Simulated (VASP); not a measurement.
# FeB2 (P6/mmm) in VASP: vibrations by perturbation theory with LDA

Aim: the vibrations by perturbation theory of FeB2 with LDA.

Program: VASP 6.6.1. These are calculated values, not measurements. Logs are shortened: lines on timing, memory, paths and dates and some standing lists are left out, and cuts for length are marked.

### 1 The cell of the first run

Symmetry: P6/mmm, No. 191, hexagonal system. Conventional cell: a = 3.021 Å, b = 3.021 Å, c = 2.535 Å, α = 90.00°, β = 90.00°, γ = 120.00°. Within 2.9 Å of Fe (site symmetry 6/mmm) lie 12 B at 2.16 Å and 2 Fe at 2.54 Å. Within 2.3 Å of B (site symmetry -6m2) lie 3 B at 1.74 Å and 6 Fe at 2.16 Å.

### 2 Vibrations by perturbation theory, LDA

File INCAR:

```
  ALGO = Normal
  EDIFF = 1E-8
  ENCUT = 520
  GGA = CA
  IBRION = 8
  ISIF = 2
  ISMEAR = 0
  LASPH = True
  LCHARG = False
  LREAL = False
  LWAVE = False
  NBANDS = 14
  NELM = 60
  NSW = 1
  PREC = Accurate
  SIGMA = 0.2
```

File KPOINTS:

```
k-points
0
Gamma
  18 18 16
```

File POSCAR:

```
FeB2
1.0
    3.0213949700      0.0000000000      0.0000000000
   -1.5106974850      2.6166047989      0.0000000000
    0.0000000000      0.0000000000      2.5354392430
Fe B
1 2
Direct
    0.0000000000      0.0000000000      0.0000000000
    0.3333333333      0.6666666667      0.5000000000
    0.6666666667      0.3333333333      0.5000000000
```

Potentials or basis: VASP PAW LDA potentials, release 64 (Fe, B).

Command:

```bash
> cat potpaw_LDA.64/Fe/POTCAR potpaw_LDA.64/B/POTCAR > POTCAR
> mpirun -np 1 vasp_std > vasp.out
```

OUTCAR:

```text
EDIFF = 1E-8
   ENCUT = 520
   GGA = CA
   IBRION = 8
   ISIF = 2
   ISMEAR = 0
   LASPH = True
   LREAL = False
   NELM = 60
   NSW = 1
   PREC = Accurate

 ion  position               nearest neighbor table
   1  0.000  0.000  0.000-   2 2.16   3 2.16   2 2.16   3 2.16   3 2.16   3 2.16   2 2.16   2 2.16
                             3 2.16   3 2.16   2 2.16   2 2.16
   2  0.333  0.667  0.500-   3 1.74   3 1.74   3 1.74   1 2.16   1 2.16   1 2.16   1 2.16   1 2.16
                             1 2.16
   3  0.667  0.333  0.500-   2 1.74   2 1.74   2 1.74   1 2.16   1 2.16   1 2.16   1 2.16   1 2.16
                             1 2.16

  LATTYP: Found a hexagonal cell.
 ALAT       =     3.0213949700
 C/A-ratio  =     0.8391618005

  Lattice vectors:

 A1 = (   3.0213949700,   0.0000000000,   0.0000000000)
 A2 = (  -1.5106974850,   2.6166047989,   0.0000000000)
 A3 = (   0.0000000000,   0.0000000000,   2.5354392430)

Analysis of symmetry for initial positions (statically):
=====================================================================
 Subroutine PRICEL returns:
 Original cell was already a primitive cell.

 Routine SETGRP: Setting up the symmetry group for a
 hexagonal supercell.

 Subroutine GETGRP returns: Found 24 space group operations
 (whereof 24 operations were pure point group operations)
 out of a pool of 24 trial point group operations.

The static configuration has the point symmetry D_6h.

Analysis of symmetry for dynamics (positions and initial velocities):
=====================================================================
 Subroutine PRICEL returns:
 Original cell was already a primitive cell.

 Routine SETGRP: Setting up the symmetry group for a
 hexagonal supercell.

 Subroutine GETGRP returns: Found 24 space group operations
 (whereof 24 operations were pure point group operations)
 out of a pool of 24 trial point group operations.
[... 589 lines left out ...]

 POSITION                                       TOTAL-FORCE (eV/Angst)
 -----------------------------------------------------------------------------------
      0.00000      0.00000      0.00000         0.000000      0.000000      0.000000
     -0.00000      1.74440      1.26772        -0.000000      0.000000     -0.000000
      1.51070      0.87220      1.26772         0.000000     -0.000000      0.000000
 -----------------------------------------------------------------------------------
    total drift:                               -0.000000      0.000000      0.000000

  FREE ENERGIE OF THE ION-ELECTRON SYSTEM (eV)
  ---------------------------------------------------
  free  energy   TOTEN  =       -24.6863048409 eV

  energy  without entropy=      -24.6454969009  energy(sigma->0) =      -24.66590087

[... ionic steps 2 to 3 ...]

--------------------------------------- Ionic step        4  -------------------------------------------

------------------------ aborting loop because EDIFF is reached ----------------------------------------
[... 11 lines left out ...]
[... ionic steps 8 to 8 ...]

--------------------------------------- Ionic step        9  -------------------------------------------

 Free energy of the ion-electron system (eV)
  ---------------------------------------------------
  ---------------------------------------------------
  free energy    TOTEN  =        -0.03847935 eV

  energy without entropy =       -0.03847935

------------------------ aborting loop because EDIFF is reached ----------------------------------------

 INTERNAL STRAIN TENSOR  FOR ION    2  DIRECTION 3   (eV/Angst):
 -----------------------------------------------------------------------------
     0.01271  0.00000  0.00000
     0.00000  0.01271  0.00000
     0.00000  0.00000 -0.04269

 INTERNAL STRAIN TENSOR FOR ION    3 for displacements in x,y,z  (eV/Angst):
          X           Y           Z          XY          YZ          ZX
  --------------------------------------------------------------------------------
  x    -0.00000     0.00000     0.00000     0.56414     0.00000     0.00000
  y     0.56414    -0.56414     0.00000     0.00000     0.00000     0.00000
  z     0.00000     0.00000     0.00000    -0.00000     0.00000     0.00000

 SECOND DERIVATIVES (NOT SYMMETRIZED)
 ------------------------------------
               1X          1Y          1Z          2X          2Y          2Z          3X          3Y          3Z
  1X    -9.894247    0.000000    0.000000    4.947123    0.000000    0.000000    4.947123    0.000000    0.000000
  1Y     0.000000   -9.894247    0.000000    0.000000    4.947123    0.000000    0.000000    4.947123    0.000000
  1Z    -0.000000    0.000000   -5.487171   -0.000000    0.000000    2.743586    0.000000    0.000000    2.743586
  2X     4.908520    0.000000    0.000000  -15.214846    0.000000    0.000000   10.306326   -0.000000    0.000000
  2Y    -0.000000    4.908520    0.000000    0.000000  -15.214846    0.000000   -0.000000   10.306326    0.000000
  2Z    -0.000000    0.000000    2.750851    0.000000    0.000000   -7.211774    0.000000    0.000000    4.460923
  3X     4.908520    0.000000    0.000000   10.306326   -0.000000    0.000000  -15.214846    0.000000    0.000000
  3Y    -0.000000    4.908520    0.000000   -0.000000   10.306326    0.000000    0.000000  -15.214846    0.000000
  3Z    -0.000000    0.000000    2.750851    0.000000    0.000000    4.460923    0.000000    0.000000   -7.211774

 Eigenvectors and eigenvalues of the dynamical matrix
 ----------------------------------------------------

   1 f  =   24.019729 THz   150.920408 2PiTHz  801.211915 cm-1    99.337572 meV
             X         Y         Z           dx          dy          dz
      0.000000  0.000000  0.000000    -0.000000   -0.000000    0.000000
     -0.000000  1.744403  1.267720    -0.000006   -0.707107    0.000000
      1.510697  0.872202  1.267720     0.000006    0.707107   -0.000000
[... 43 lines left out ...]
   9 f/i=    0.021860 THz     0.137350 2PiTHz    0.729170 cm-1     0.090405 meV
             X         Y         Z           dx          dy          dz
      0.000000  0.000000  0.000000    -0.818249    0.223123   -0.000000
     -0.000000  1.744403  1.267720    -0.361427    0.098555   -0.000000
      1.510697  0.872202  1.267720    -0.361427    0.098555   -0.000000

--------------------------------------------------------------------------------------------------------

 ELASTIC MODULI CONTR FROM IONIC RELAXATION (kBar)
 Direction    XX          YY          ZZ          XY          YZ          ZX
 --------------------------------------------------------------------------------
 XX          -1.9935      1.9935     -0.0000      0.0000      0.0000      0.0000
 YY           1.9935     -1.9935      0.0000     -0.0000      0.0000      0.0000
 ZZ          -0.0000      0.0000     -0.0000      0.0000      0.0000      0.0000
 XY           0.0000     -0.0000      0.0000     -1.9935      0.0000      0.0000
 YZ           0.0000      0.0000      0.0000      0.0000      0.0000      0.0000
 ZX           0.0000      0.0000      0.0000      0.0000      0.0000      0.0000
 --------------------------------------------------------------------------------
```

OSZICAR:

```text
N       E                     dE             d eps       ncg     rms          rms(c)
DAV:   1     0.446192599893E+02    0.44619E+02   -0.68302E+03  9876   0.119E+03
DAV:   2    -0.259675023052E+02   -0.70587E+02   -0.61934E+02  9906   0.220E+02
DAV:   3    -0.289947687459E+02   -0.30273E+01   -0.28836E+01 11814   0.499E+01
DAV:   4    -0.290305816306E+02   -0.35813E-01   -0.35725E-01 10428   0.497E+00
[... 77 lines left out ...]
RMM:  10    -0.384793358483E-01   -0.18483E-06   -0.15870E-09 25563   0.115E-04    0.138E-05
RMM:  11    -0.384793616530E-01   -0.25805E-07   -0.13742E-09 24231   0.608E-05    0.256E-06
RMM:  12    -0.384793513440E-01    0.10309E-07   -0.14144E-09 25328   0.397E-05    0.848E-07
RMM:  13    -0.384793510726E-01    0.27143E-09   -0.16504E-09 19732   0.331E-05    0.389E-07
 Linear response finished
```

stdout:

```text
POSCAR found type information on POSCAR FeB
 POSCAR found :  2 types and       3 ions
 scaLAPACK will be used
 LDA part: xc-table for (Slater(with rela. corr.)+CA(PZ))
 , standard interpolation
 POSCAR, INCAR and KPOINTS ok, starting setup
 FFT: planning ... GRIDC
 FFT: planning ... GRID_SOFT
 FFT: planning ... GRID
 WAVECAR not read
 entering main loop
 Linear response reoptimize wavefunctions to high precision
 Linear response DOF=           4
 Linear response progress:
 first order change of Fermi-energy  -0.74874E-03
 force on displaced ion       1 direction 1 :  -9.894   0.000   0.000
 Linear response progress:
 first order change of Fermi-energy   0.35441E-02
 force on displaced ion       1 direction 3 :   0.000   0.000  -5.487
 Linear response progress:
 first order change of Fermi-energy   0.28856E-04
 force on displaced ion       2 direction 1 : -15.215  -0.006   0.000
 Linear response progress:
 first order change of Fermi-energy  -0.23257E-03
 force on displaced ion       2 direction 3 :   0.000   0.000  -7.212
 Linear response finished
```

Run time: 21 min. Hardware: 1 thread of Intel Xeon 8259CL, shared host; peak memory 1.1 GiB.

Results:

```yaml
Highest_phonon_frequency_at_Γ: 801 cm⁻¹
```

Phonon frequencies in cm⁻¹ (negative: imaginary):
```csv
q point,frequencies
"(0.000, 0.000, 0.000)",-1 -1 0 310 414 414 542 801 801
```

Caveat: the cell stands under pressure or tension, which shifts response properties; the run has no spin polarisation. Spin polarisation is off, so any magnetic state and its effect on volume and gap are missing.
